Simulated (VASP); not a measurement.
# Fe8CO13 in VASP: single point with PBE+U

Aim: the single point of Fe8CO13 with PBE+U.

All numbers are computed with VASP 6.6.1; they aren't measurements. Logs are shortened: lines on timing, memory, paths and dates and some standing lists are left out, and cuts for length are marked.

## 1. The cell of the first run

The cell holds a slab with vacuum, 22 atoms: a = 5.038 Å, b = 5.038 Å, c = 25.576 Å, α = 90.00°, β = 90.00°, γ = 120.00°.

## 2. Single point, PBE+U, collinear spin, antiferromagnetic start

Contents of INCAR:

```
PREC     = Accurate       # precision mode
ENCUT    = 520            # plane-wave cutoff, eV
EDIFF    = 1E-6           # SCF threshold, eV
ISMEAR   = 0              # smearing method
SIGMA    = 0.02           # smearing width, eV
LREAL    = Auto         
LASPH    = True           # aspherical terms in the spheres
NELM     = 150            # most SCF steps
ALGO     = Normal         # electronic algorithm
ISIF     = 2              # what is computed and relaxed
LWAVE    = False          # write WAVECAR
LCHARG   = False          # write CHGCAR
ISPIN    = 2              # spin polarisation
MAGMOM   = 4.2 -4.2 -4.2 4.2 4.2 -4.2 -4.2 4.2 0 0 0 0 0 0 0 0 0 0 0 0 0 0 # initial moments
LORBIT   = 11             # projections on sites
LMAXMIX  = 4              # l up to which the mixer works
LDAU     = True           # DFT+U
LDAUTYPE = 2            
LDAUL    = 2 -1 -1        # shell
LDAUU    = 4 0 0          # U, eV
LDAUJ    = 0 0 0        
LDAUPRINT= 1            
LDIPOL   = True         
IDIPOL   = 3            
DIPOL    = 0.5 0.5 0.526
GGA      = PE             # functional
NBANDS   = 94             # bands
```

Contents of KPOINTS:

```
regular mesh
0
Gamma
  4 4 1
```

Contents of POSCAR:

```
Fe8CO13
1.0
    5.0380000000      0.0000000000      0.0000000000
   -2.5190000000      4.3630359843      0.0000000000
    0.0000000000      0.0000000000     25.5762834667
Fe O C
8 13 1
Direct
    0.6666666667      0.3333333333      0.3323391380
    0.3333333333      0.6666666667      0.3984270615
    0.0000000000      0.0000000000      0.4220837381
    0.6666666667      0.3333333333      0.4905682712
    0.3333333333      0.6666666667      0.5138209350
    0.0000000000      0.0000000000      0.5880039366
    0.6666666667      0.3333333333      0.6028361497
    0.3333333333      0.6666666667      0.6582668316
    0.3059000000      0.0000000000      0.3653830998
    0.6941000000      0.6941000000      0.3653830998
    0.0000000000      0.3059000000      0.3653830998
    0.6401725320      0.9729276457      0.4564911456
    0.3327551137      0.3598274680      0.4564911456
    0.0270723543      0.6672448863      0.4564911456
    0.9756117776      0.3304718327      0.5485770471
    0.6695281673      0.6451399449      0.5485770471
    0.3548600551      0.0243882224      0.5485770471
   -0.0092960439      0.6797419869      0.6398483884
    0.3202580131      0.3109619692      0.6398483884
    0.6890380308      0.0092960439      0.6398483884
    0.3333333333      0.6666666667      0.7874634234
    0.3333333333      0.6666666667      0.7430466834
```

Potentials or basis: VASP PAW PBE potentials, release 64 (Fe, O, C).

Command:

```
cat potpaw_PBE.64/Fe/POTCAR potpaw_PBE.64/O/POTCAR potpaw_PBE.64/C/POTCAR > POTCAR
mpirun -np 1 vasp_std > vasp.out
```

OUTCAR:

```text
PREC = Accurate
   ENCUT = 520
   EDIFF = 1E-6
   ISMEAR = 0
   LREAL = Auto
   LASPH = True
   NELM = 150
   ISIF = 2
   ISPIN = 2
   LORBIT = 11
   GGA = PE

 ion  position               nearest neighbor table
   1  0.667  0.333  0.332-  11 1.95   9 1.95  10 1.95
   2  0.333  0.667  0.398-   9 1.95  11 1.95  10 1.95  14 2.14  12 2.14  13 2.14   5 2.95   3 2.97
                             3 2.97   3 2.97
   3  0.000  0.000  0.422-  12 1.96  14 1.96  13 1.96   9 2.12  11 2.12  10 2.12   2 2.97   2 2.97
                             2 2.97
   4  0.667  0.333  0.491-  12 1.96  14 1.96  13 1.96  15 2.16  17 2.16  16 2.16   7 2.87   5 2.97
                             5 2.97   5 2.97
   5  0.333  0.667  0.514-  17 1.96  15 1.96  16 1.96  14 2.13  12 2.13  13 2.13   2 2.95   4 2.97
                             4 2.97   4 2.97
   6  0.000  0.000  0.588-  17 2.00  15 2.00  16 2.00  20 2.07  19 2.07  18 2.07   7 2.93   7 2.93
                             7 2.93
   7  0.667  0.333  0.603-  20 1.94  18 1.94  19 1.94  15 2.09  17 2.09  16 2.09   4 2.87   6 2.93
                             6 2.93   6 2.93
   8  0.333  0.667  0.658-  18 1.82  20 1.82  19 1.82  22 2.17
   9  0.306  0.000  0.365-   2 1.95   1 1.95   3 2.12
  10  0.694  0.694  0.365-   2 1.95   1 1.95   3 2.12
  11  0.000  0.306  0.365-   2 1.95   1 1.95   3 2.12
  12  0.640  0.973  0.456-   4 1.96   3 1.96   5 2.13   2 2.14
  13  0.333  0.360  0.456-   4 1.96   3 1.96   5 2.13   2 2.14
  14  0.027  0.667  0.456-   4 1.96   3 1.96   5 2.13   2 2.14
  15  0.976  0.330  0.549-   5 1.96   6 2.00   7 2.09   4 2.16
  16  0.670  0.645  0.549-   5 1.96   6 2.00   7 2.09   4 2.16
  17  0.355  0.024  0.549-   5 1.96   6 2.00   7 2.09   4 2.16
  18  0.991  0.680  0.640-   8 1.82   7 1.94   6 2.07
  19  0.320  0.311  0.640-   8 1.82   7 1.94   6 2.07
  20  0.689  0.009  0.640-   8 1.82   7 1.94   6 2.07
  21  0.333  0.667  0.787-  22 1.14
  22  0.333  0.667  0.743-  21 1.14   8 2.17

  LATTYP: Found a hexagonal cell.
 ALAT       =     5.0380000000
 C/A-ratio  =     5.0766739712

  Lattice vectors:

 A1 = (   5.0380000000,   0.0000000000,   0.0000000000)
 A2 = (  -2.5190000000,   4.3630359843,   0.0000000000)
 A3 = (   0.0000000000,   0.0000000000,  25.5762834667)

Analysis of symmetry for initial positions (statically):
=====================================================================
 Subroutine PRICEL returns:
 Original cell was already a primitive cell.

 Routine SETGRP: Setting up the symmetry group for a
 hexagonal supercell.

 Subroutine GETGRP returns: Found  3 space group operations
 (whereof  3 operations were pure point group operations)
 out of a pool of 24 trial point group operations.

The static configuration has the point symmetry C_3 .

Analysis of symmetry for dynamics (positions and initial velocities):
=====================================================================
 Subroutine PRICEL returns:
 Original cell was already a primitive cell.

 Routine SETGRP: Setting up the symmetry group for a
 hexagonal supercell.

 Subroutine GETGRP returns: Found  3 space group operations
 (whereof  3 operations were pure point group operations)
 out of a pool of 24 trial point group operations.

The dynamic configuration has the point symmetry C_3 .

Analysis of structural, dynamic, and magnetic symmetry:
=====================================================================
 Subroutine PRICEL returns:
 Original cell was already a primitive cell.

 Routine SETGRP: Setting up the symmetry group for a
 hexagonal supercell.

 Subroutine GETGRP returns: Found  3 space group operations
 (whereof  3 operations were pure point group operations)
 out of a pool of 24 trial point group operations.

The overall configuration has the point symmetry C_3 .

[... 144 lines left out ...]
   U (eV)           for each species LDAUU =   4.0  0.0  0.0
   J (eV)           for each species LDAUJ =   0.0  0.0  0.0
   GGA     = PE    functional components
   LHFCALC =     F    Hartree Fock is set to
   AEXX    =    0.0000 exact exchange contribution
   IVDW    =     0    specifies the selected vdW correction
   LEPSILON=     F    determine dielectric tensor
   LRPA    =     F    only Hartree local field effects (RPA)
 spin polarized calculation
 Gauss-broadening in eV      SIGMA  =   0.02
  energy-cutoff  :      520.00
  volume of cell :      562.19
 maximum number of plane-waves:     15203
 NGX is ok and might be reduce to    40
   NGX = 19   NGY = 19   NGZ = 95

 dipolmoment           0.000000      0.000000     -0.051933 electrons x Angstroem

atom =   1  type =  1  l = 2

 onsite density matrix

spin component  1
[... 248 lines left out ...]
  o =  0.1588  v =  0.0000  0.0000  0.0000  0.0000  0.0000 -0.0162  0.0001 -0.0000 -0.8521  0.5231      0.0000  0.0000  0.0000  0.0000  0.0000  0.0000  0.0000  0.0000  0.0000  0.0000
  o =  0.1588  v =  0.0000  0.0000  0.0000  0.0000  0.0000 -0.5231 -0.8521  0.0000 -0.0001 -0.0162      0.0000  0.0000  0.0000  0.0000  0.0000  0.0000  0.0000  0.0000  0.0000  0.0000
  o =  0.1650  v =  0.0000  0.0000  0.0000  0.0000  0.0000  0.0000 -0.0000 -1.0000  0.0000 -0.0000      0.0000  0.0000  0.0000  0.0000  0.0000  0.0000  0.0000  0.0000  0.0000  0.0000
  o =  0.3093  v =  0.0000  0.0000  0.0000  0.0000  0.0000  0.0262  0.0002 -0.0000 -0.5234 -0.8517      0.0000  0.0000  0.0000  0.0000  0.0000  0.0000  0.0000  0.0000  0.0000  0.0000
  o =  0.3093  v =  0.0000  0.0000  0.0000  0.0000  0.0000 -0.8517  0.5234 -0.0000  0.0002 -0.0262      0.0000  0.0000  0.0000  0.0000  0.0000  0.0000  0.0000  0.0000  0.0000  0.0000
  o =  0.9671  v =  0.0021  0.0000  0.0000  0.9901 -0.1404  0.0000  0.0000  0.0000  0.0000  0.0000      0.0000  0.0000  0.0000  0.0000  0.0000  0.0000  0.0000  0.0000  0.0000  0.0000
  o =  0.9671  v = -0.1404 -0.9901  0.0000  0.0000 -0.0021  0.0000  0.0000  0.0000  0.0000  0.0000      0.0000  0.0000  0.0000  0.0000  0.0000  0.0000  0.0000  0.0000  0.0000  0.0000
  o =  1.0008  v = -0.0000 -0.0000 -1.0000  0.0000  0.0000  0.0000  0.0000  0.0000  0.0000  0.0000      0.0000  0.0000  0.0000  0.0000  0.0000  0.0000  0.0000  0.0000  0.0000  0.0000
  o =  1.0081  v =  0.0132  0.0003 -0.0000 -0.1405 -0.9900  0.0000  0.0000  0.0000  0.0000  0.0000      0.0000  0.0000  0.0000  0.0000  0.0000  0.0000  0.0000  0.0000  0.0000  0.0000
  o =  1.0081  v =  0.9900 -0.1405  0.0000 -0.0003  0.0132  0.0000  0.0000  0.0000  0.0000  0.0000      0.0000  0.0000  0.0000  0.0000  0.0000  0.0000  0.0000  0.0000  0.0000  0.0000

 number of electron     146.0000011 magnetization      -0.0001895

 dipolmoment           0.000000      0.000000      0.089240 electrons x Angstroem

 Free energy of the ion-electron system (eV)
  ---------------------------------------------------
  ext. energy  EPLUGINS =         0.00000000
  ---------------------------------------------------
  free energy    TOTEN  =      -148.23011929 eV

  energy without entropy =     -148.23011929  energy(sigma->0) =     -148.23011929

 E-fermi :  -0.7095     XC(G=0):  -5.3117

 val. band max:       -0.8505038003   @ k =   0.2500   0.2500   0.0000
 cond. band min:       0.1214570840   @ k =   0.0000   0.0000   0.0000
 fundamental gap:      0.9719608843
 Fermi energy:        -0.7094835977

 spin component 1

 k-point     1 :       0.0000    0.0000    0.0000
  band No.  band energies     occupation
      1     -26.6346      1.00000
      2     -19.1996      1.00000
      3     -18.8594      1.00000
      4     -18.3339      1.00000
      5     -17.9810      1.00000
      6     -17.9297      1.00000
[... 341 lines left out ...]
     84       1.7713      0.00000
     85       1.8062      0.00000
 Fermi energy:        -0.7094835977

 spin component 2

 k-point     1 :       0.0000    0.0000    0.0000
  band No.  band energies     occupation
      1     -26.6272      1.00000
      2     -19.1779      1.00000
      3     -18.8235      1.00000
      4     -18.2607      1.00000
      5     -17.9406      1.00000
      6     -17.8724      1.00000
[... 341 lines left out ...]
     84       1.5921      0.00000
     85       1.7126      0.00000
 [bands above 85 left out]

------------------------ aborting loop because EDIFF is reached ----------------------------------------

 vacuum level on the upper side and lower side of the slab       (xc-potential included)         0.361        -0.358

  FORCE on cell =-STRESS in cart. coord.  units (eV):
  Direction    XX          YY          ZZ          XY          YZ          ZX
  --------------------------------------------------------------------------------------
  -------------------------------------------------------------------------------------
  Total        0.0695850      0.0695850     -7.1282128      0.0000071      0.0000000      0.0000000
  in kB        0.1983087      0.1983087    -20.3145330      0.0000202      0.0000000      0.0000000
  external PRESSURE =      -6.6393052 kB  Pullay stress =       0.0000000 kB

 VOLUME and BASIS-vectors are now :
 -----------------------------------------------------------------------------
  energy-cutoff  :      520.00
  volume of cell :      562.19
      direct lattice vectors                 reciprocal lattice vectors
     5.038000000  0.000000000  0.000000000     0.198491465  0.114599101  0.000000000
    -2.519000000  4.363035984  0.000000000     0.000000000  0.229198201  0.000000000
     0.000000000  0.000000000 25.576283467     0.000000000  0.000000000  0.039098722

 POSITION                                       TOTAL-FORCE (eV/Angst)
 -----------------------------------------------------------------------------------
      2.51900      1.45435      8.50000        -0.000000      0.000000      4.236195
     -0.00000      2.90869     10.19028        -0.000000      0.000000      0.250197
      0.00000      0.00000     10.79533        -0.000000      0.000000     -0.786386
      2.51900      1.45435     12.54691        -0.000000      0.000000      0.121216
     -0.00000      2.90869     13.14163        -0.000000      0.000000     -0.115397
      0.00000      0.00000     15.03896        -0.000000      0.000000      0.071098
[... 14 lines left out ...]
     -0.00000      2.90869     20.14039        -0.000000      0.000000      0.904318
     -0.00000      2.90869     19.00437        -0.000000      0.000000     -0.944928
 -----------------------------------------------------------------------------------
    total drift:                               -0.000002     -0.000004      0.013176

  FREE ENERGIE OF THE ION-ELECTRON SYSTEM (eV)
  ---------------------------------------------------
  free  energy   TOTEN  =      -148.2301192931 eV

  energy  without entropy=     -148.2301192931  energy(sigma->0) =     -148.23011929

 vacuum level on the upper side and lower side of the slab         3.098         2.364

 total charge

# of ion       s       p       d       tot
------------------------------------------
    1        0.361   0.371   5.912   6.644
    2        0.381   0.538   5.836   6.755
    3        0.370   0.525   5.815   6.711
    4        0.369   0.518   5.826   6.714
    5        0.371   0.524   5.829   6.724
    6        0.365   0.520   5.808   6.692
[... 14 lines left out ...]
   21        1.626   3.542   0.000   5.168
   22        1.017   1.501   0.000   2.518
--------------------------------------------------
tot         24.485  50.499  46.925 121.909

 magnetization (x)

# of ion       s       p       d       tot
------------------------------------------
    1        0.019   0.053   3.839   3.911
    2       -0.014  -0.020  -4.111  -4.145
    3       -0.012  -0.018  -4.134  -4.163
    4        0.012   0.016   4.124   4.152
    5        0.012   0.014   4.128   4.154
    6       -0.011  -0.008  -4.137  -4.157
[... 14 lines left out ...]
   21        0.001  -0.003   0.000  -0.002
   22        0.010  -0.001   0.000   0.009
--------------------------------------------------
tot         -0.004   0.387  -0.557  -0.173
```

Wall time 44 min (1 thread of Intel Xeon Platinum 8488C (Sapphire Rapids), shared host); peak memory 1 GiB.

Results:

- Free energy: -148.2301 eV
- Largest force: 4.236 eV/Å
- Band gap on the k mesh: 0.97 eV (least direct gap 0.99 eV)
- Net moment: 0.00 μB per cell
- Site moments: Fe +3.91, -4.14, -4.16, +4.15, +3.92 (each value once); O +0.05, -0.00, +0.01, +0.04 (each value once); C +0.01 μB
- Valence electrons inside the program's atomic spheres: Fe 6.64, 6.75, 6.71, 6.72, 6.69, 6.85, 7.08 (each value once); O 4.96, 5.02, 5.01, 5.17 (each value once); C 2.52

Forces on the atoms (eV/Å):
```
Fe   0.000  0.000  4.236
Fe   0.000  0.000  0.250
Fe   0.000  0.000 -0.786
Fe   0.000  0.000  0.121
Fe   0.000  0.000 -0.115
Fe   0.000  0.000  0.071
Fe   0.000  0.000 -0.123
Fe   0.000  0.000 -0.158
O    1.317  0.857 -1.093
O    0.084 -1.569 -1.093
O   -1.401  0.712 -1.093
O    0.006  0.022  0.000
O    0.015 -0.016  0.000
O   -0.022 -0.005  0.000
O   -0.006  0.018  0.024
O   -0.012 -0.014  0.024
O    0.018 -0.004  0.024
O    0.042 -0.057 -0.083
O    0.028  0.065 -0.083
O   -0.070 -0.008 -0.083
O    0.000  0.000  0.904
C    0.000  0.000 -0.945
```

Eigenvalues of the final occupation matrices:
```tsv
site	spin	trace	eigenvalues
site 1 d	1	4.89	0.96 0.97 0.97 0.99 0.99
site 1 d	2	1.05	0.09 0.14 0.14 0.33 0.33
site 2 d	1	0.87	0.09 0.09 0.09 0.30 0.30
site 2 d	2	4.99	0.97 0.97 0.98 1.03 1.03
site 3 d	1	0.85	0.09 0.09 0.09 0.29 0.29
site 3 d	2	4.99	0.98 0.98 0.98 1.03 1.03
site 4 d	1	4.99	0.98 0.98 0.98 1.03 1.03
site 4 d	2	0.86	0.09 0.09 0.09 0.29 0.29
site 5 d	1	4.99	0.98 0.98 0.98 1.03 1.03
site 5 d	2	0.86	0.09 0.09 0.09 0.29 0.29
site 6 d	1	0.85	0.08 0.09 0.09 0.30 0.30
site 6 d	2	4.99	0.97 0.97 0.98 1.03 1.03
```

The state reached can hang on the start; a lower one may exist.
